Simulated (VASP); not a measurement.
# Nb2WS2 (P4/mmm) in VASP: single point with PBE

Aim: the single point of Nb2WS2 with PBE.

Everything below comes from runs of VASP 6.6.1. Logs are shortened: lines on timing, memory, paths and dates and some standing lists are left out, and cuts for length are marked.

**1. The cell of the first run**

The structure is tetragonal, space group P4/mmm (No. 123). The conventional cell has a = 3.264 Å, b = 3.264 Å, c = 7.640 Å, α = 90.00°, β = 90.00°, γ = 90.00°. Within 3.1 Å of Nb (site symmetry 4mm) lie 5 S at 2.35 to 2.74 Å and 1 Nb at 2.94 Å. Within 3.1 Å of W (site symmetry 4/mmm) lie 4 S at 2.31 Å. S (site symmetry 4/mmm) has 8 Nb at 2.74 Å and 4 S at 3.26 Å within 3.6 Å. S (site symmetry 4/mmm) has 4 W at 2.31 Å and 2 Nb at 2.35 Å within 3.1 Å.

The cell was generated, and may not be a known phase.

**2. Single point, PBE**

Input file INCAR:

```
ALGO = Normal
EDIFF = 1E-6
ENCUT = 500
GGA = PE
GGA_COMPAT = F
ISIF = 2
ISMEAR = 0
LASPH = T
LCHARG = F
LREAL = F
LWAVE = F
NBANDS = 34
NELM = 120
PREC = Accurate
SIGMA = 0.2
```

Input file KPOINTS:

```
k-points
0
Gamma
  4 4 3
```

Input file POSCAR:

```
Nb2WS2
1.0
    3.2641942099      0.0000000000      0.0000000000
    0.0000000000      3.2641942099      0.0000000000
    0.0000000000      0.0000000000      7.6400967228
Nb W S
2 1 2
Direct
    0.0000000000      0.0000000000      0.6924460648
    0.0000000000      0.0000000000      0.3075539352
    0.5000000000      0.5000000000      0.0000000000
    0.5000000000      0.5000000000      0.5000000000
    0.0000000000      0.0000000000      0.0000000000
```

Potentials or basis: VASP PAW PBE potentials, release 64 (Nb_sv, W_sv, S).

Started as:

```console
cat potpaw_PBE.64/Nb_sv/POTCAR potpaw_PBE.64/W_sv/POTCAR potpaw_PBE.64/S/POTCAR > POTCAR
mpirun -np 1 vasp_std > vasp.out
```

OUTCAR:

```text
EDIFF = 1E-6
   ENCUT = 500
   GGA = PE
   ISIF = 2
   ISMEAR = 0
   LASPH = T
   LREAL = F
   NELM = 120
   PREC = Accurate

 ion  position               nearest neighbor table
   1  0.000  0.000  0.692-   5 2.35   4 2.74   4 2.74   4 2.74   4 2.74   2 2.94
   2  0.000  0.000  0.308-   5 2.35   4 2.74   4 2.74   4 2.74   4 2.74   1 2.94
   3  0.500  0.500  0.000-   5 2.31   5 2.31   5 2.31   5 2.31
   4  0.500  0.500  0.500-   1 2.74   2 2.74   1 2.74   2 2.74   1 2.74   2 2.74   1 2.74   2 2.74

   5  0.000  0.000  0.000-   3 2.31   3 2.31   3 2.31   3 2.31   1 2.35   2 2.35

  LATTYP: Found a simple tetragonal cell.
 ALAT       =     3.2641942099
 C/A-ratio  =     2.3405766420

  Lattice vectors:

 A1 = (   3.2641942099,   0.0000000000,   0.0000000000)
 A2 = (   0.0000000000,   3.2641942099,   0.0000000000)
 A3 = (   0.0000000000,   0.0000000000,   7.6400967228)

Analysis of symmetry for initial positions (statically):
=====================================================================
 Subroutine PRICEL returns:
 Original cell was already a primitive cell.

 Routine SETGRP: Setting up the symmetry group for a
 simple tetragonal supercell.

 Subroutine GETGRP returns: Found 16 space group operations
 (whereof 16 operations were pure point group operations)
 out of a pool of 16 trial point group operations.

The static configuration has the point symmetry D_4h.

Analysis of symmetry for dynamics (positions and initial velocities):
=====================================================================
 Subroutine PRICEL returns:
 Original cell was already a primitive cell.

 Routine SETGRP: Setting up the symmetry group for a
 simple tetragonal supercell.

 Subroutine GETGRP returns: Found 16 space group operations
 (whereof 16 operations were pure point group operations)
 out of a pool of 16 trial point group operations.

The dynamic configuration has the point symmetry D_4h.

 Subroutine INISYM returns: Found 16 space group operations
 (whereof 16 operations are pure point group operations),
 and found     1 'primitive' translations

----------------------------------------------------------------------------------------

                                     Primitive cell

[... 81 lines left out ...]
   ENCUT  =  500.0 eV  36.75 Ry    6.06 a.u.   5.95  5.95 13.93*2*pi/ulx,y,z
   NELM   =    120;   NELMIN=  2; NELMDL= -5     # of ELM steps
   EDIFF  = 0.1E-05   stopping-criterion for ELM
   LREAL  =      F    real-space projection
   EDIFFG = 0.1E-04   stopping-criterion for IOM
   NSW    =      0    number of steps for IOM
   IBRION =     -1    ionic relax: 0-MD 1-quasi-New 2-CG
   NFREE  =      0    steps in history (QN), initial steepest desc. (CG)
   ISIF   =      2    stress and relaxation
   ISYM   =      2    0-nonsym 1-usesym 2-fastsym
   POTIM  = 0.5000    time-step for ionic-motion
   TEBEG  =    0.0;   TEEND  =   0.0 temperature during run
   PSTRESS=    0.0 pullay stress
   NELECT =      52.0000    total number of electrons
   NUPDOWN=      -1.0000    fix difference up-down
   EMIN   =  10.00;   EMAX   =-10.00  energy-range for DOS
   EFERMI =   0.00;   METHOD = LEGACY
   ISMEAR =     0;   SIGMA  =   0.20  broadening in eV -4-tet -1-fermi 0-gaus
   EFERMI_NEDOS =   21; number of points for ismear=-14 and -15
   IALGO  =     38    algorithm
   IMIX   =      4    mixing-type and parameters
     AMIX     =   0.40;   BMIX     =  1.00
     AMIX_MAG =   1.60;   BMIX_MAG =  1.00
  volume/ion in A,a.u.               =      16.28       109.87
  Fermi-wavevector in a.u.,A,eV,Ry     =   1.409913  2.664349 27.046407  1.987855
  Thomas-Fermi vector in A             =   2.531920
   LORBIT       =      0    0 simple, 1 ext, 2 COOP (PROOUT), +10 PAW based schemes
   GGA     = PE    functional components
   LHFCALC =     F    Hartree Fock is set to
   AEXX    =    0.0000 exact exchange contribution
   IVDW    =     0    specifies the selected vdW correction
   LEPSILON=     F    determine dielectric tensor
   LRPA    =     F    only Hartree local field effects (RPA)
 non-spin polarized calculation
 Gauss-broadening in eV      SIGMA  =   0.20
  energy-cutoff  :      500.00
  volume of cell :       81.40
 maximum number of plane-waves:      2084
 NGX is ok and might be reduce to    24

 number of electron      51.9999993 magnetization

 Free energy of the ion-electron system (eV)
  ---------------------------------------------------
  ext. energy  EPLUGINS =         0.00000000
  ---------------------------------------------------
  free energy    TOTEN  =       -41.33687646 eV

  energy without entropy =      -41.20034637  energy(sigma->0) =      -41.26861142

 E-fermi :  11.1949     XC(G=0): -12.2511

 val. band max:       11.1931042777   @ k =   0.2500   0.2500   0.0000
 cond. band min:      11.2415624975   @ k =   0.5000   0.2500   0.0000
 fundamental gap:      0.0484582198
 Fermi energy:        11.1948680896

 k-point     1 :       0.0000    0.0000    0.0000
  band No.  band energies     occupation
      1     -63.3455      2.00000
      2     -44.1275      2.00000
      3     -44.0880      2.00000
      4     -27.8049      2.00000
      5     -27.8049      2.00000
      6     -27.2188      2.00000
[... 433 lines left out ...]
     33      14.3081      0.00000
     34      14.4374      0.00000

------------------------ aborting loop because EDIFF is reached ----------------------------------------

  FORCE on cell =-STRESS in cart. coord.  units (eV):
  Direction    XX          YY          ZZ          XY          YZ          ZX
  --------------------------------------------------------------------------------------
  -------------------------------------------------------------------------------------
  Total       -0.0861905     -0.0861905     -0.0618230      0.0000000      0.0000000     -0.0000000
  in kB       -1.6963644     -1.6963644     -1.2167745      0.0000000      0.0000000     -0.0000000
  external PRESSURE =      -1.5365011 kB  Pullay stress =       0.0000000 kB

 VOLUME and BASIS-vectors are now :
 -----------------------------------------------------------------------------
  energy-cutoff  :      500.00
  volume of cell :       81.40
      direct lattice vectors                 reciprocal lattice vectors
     3.264194210  0.000000000  0.000000000     0.306354321  0.000000000  0.000000000
     0.000000000  3.264194210  0.000000000     0.000000000  0.306354321  0.000000000
     0.000000000  0.000000000  7.640096723     0.000000000  0.000000000  0.130888395

 POSITION                                       TOTAL-FORCE (eV/Angst)
 -----------------------------------------------------------------------------------
      0.00000      0.00000      5.29035        -0.000000     -0.000000      0.014271
      0.00000      0.00000      2.34974         0.000000     -0.000000     -0.014271
      1.63210      1.63210      0.00000         0.000000      0.000000      0.000000
      1.63210      1.63210      3.82005         0.000000      0.000000      0.000000
      0.00000      0.00000      0.00000         0.000000      0.000000      0.000000
 -----------------------------------------------------------------------------------
    total drift:                                0.000000     -0.000000     -0.000000

  FREE ENERGIE OF THE ION-ELECTRON SYSTEM (eV)
  ---------------------------------------------------
  free  energy   TOTEN  =       -41.3368764640 eV

  energy  without entropy=      -41.2003463745  energy(sigma->0) =      -41.26861142
```

It took 21 s on 1 thread of Intel Xeon 8481C, shared host; peak memory 0.19 GiB.

Results:

```
Free energy            : -41.3369 eV
Pressure               : -0.2 GPa
Largest force          : 0.014 eV/Å
Band gap on the k mesh : zero (bands 26 and 27 overlap by 2.55 eV)
```

Forces on the atoms (eV/Å):
```
Nb   0.000  0.000  0.014
Nb   0.000  0.000 -0.014
W    0.000  0.000  0.000
S    0.000  0.000  0.000
S    0.000  0.000  0.000
```

Caveat: the k points lie up to 0.48 Å⁻¹ apart, too coarse for converged energies and pressures of a metal; spin-orbit coupling is left out, which moves the levels of the heavy elements.

The gap in the log of VASP goes by the Fermi energy; the results here count the filled bands.